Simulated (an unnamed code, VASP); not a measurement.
Two plane-wave programs on CaSe

File INCAR:

```
  ALGO = Normal
  EDIFF = 1E-6
  ENCUT = 500
  GGA = PE
  GGA_COMPAT = False
  ISIF = 2
  ISMEAR = -1
  LASPH = True
  LCHARG = False
  LREAL = False
  LWAVE = False
  NBANDS = 15
  NELM = 120
  PREC = Accurate
  SIGMA = 0.1
```

File KPOINTS:

```
k-points
0
Gamma
  4 4 4
```

File POSCAR:

```
CaSe
1.0
    0.0000000000      3.0284928577      3.0284928577
    3.0284928577      0.0000000000      3.0284928577
    3.0284928577      3.0284928577      0.0000000000
Ca Se
1 1
Direct
    0.0000000000      0.0000000000      0.0000000000
    0.5000000000      0.5000000000      0.5000000000
```

Input for the unnamed code:

```yaml
crystal:
  lattice:
    - [0.0, 3.0284928577, 3.0284928577]
    - [3.0284928577, 0.0, 3.0284928577]
    - [3.0284928577, 3.0284928577, 0.0]
  atoms:
    - { symbol: Ca, position: [0.0, 0.0, 0.0] }
    - { symbol: Se, position: [0.5, 0.5, 0.5] }
basis:
  ecutwfc: 420
kpoints:
  mp_grid: { grid: [4, 4, 4] }
hamiltonian:
  xc: pbe
scf:
  occupations: { method: fermi_dirac }
output:
  forces: true
  stress: true
  eigenvalues: true
```

Alike in both runs: task single point; functional PBE; k mesh 4 × 4 × 4; no spin polarisation.

|  | VASP | unnamed code |
| --- | --- | --- |
| version | VASP 6.6.1 | unnamed code |
| potentials or method | VASP PAW PBE potentials, release 64 (Ca_sv, Se) | scalar-relativistic, plane waves, PAW |
| plane-wave cutoff (eV) | 500 | 420 |
| occupations | fermi-dirac, width 0.1 eV | fermi-dirac |
| valence electrons in the cell | 16 | 26 |

The unnamed code gave:

```
gap on the k mesh at the Fermi level (eV) : 2.18
least direct gap on the mesh (eV)         : 2.98
pressure (GPa)                            : -2.0
```

Which values does VASP return?

gap on the k mesh at the Fermi level (eV): 2.17; least direct gap on the mesh (eV): 2.97; pressure (GPa): -1.9.

VASP's potentials hold 16 valence electrons a cell and the unnamed code's 26, so a difference there can come from the potentials and not from the codes.

The k mesh is coarse, so the values compare programs but aren't converged.

Run times:

- unnamed code: 1.8 s of wall time on 1 thread (processor not recorded), started by `dft run input.yaml --threads 1 --pin off --max-ram 1331MiB --backend cpu --events-out ev --progress --plain --runs-dir out`.

Each time is that of a single run on a host shared with other jobs, which can slow it. A run may also have computed things that aren't shown. The unnamed code was a development build. These times show the scale of the cost.
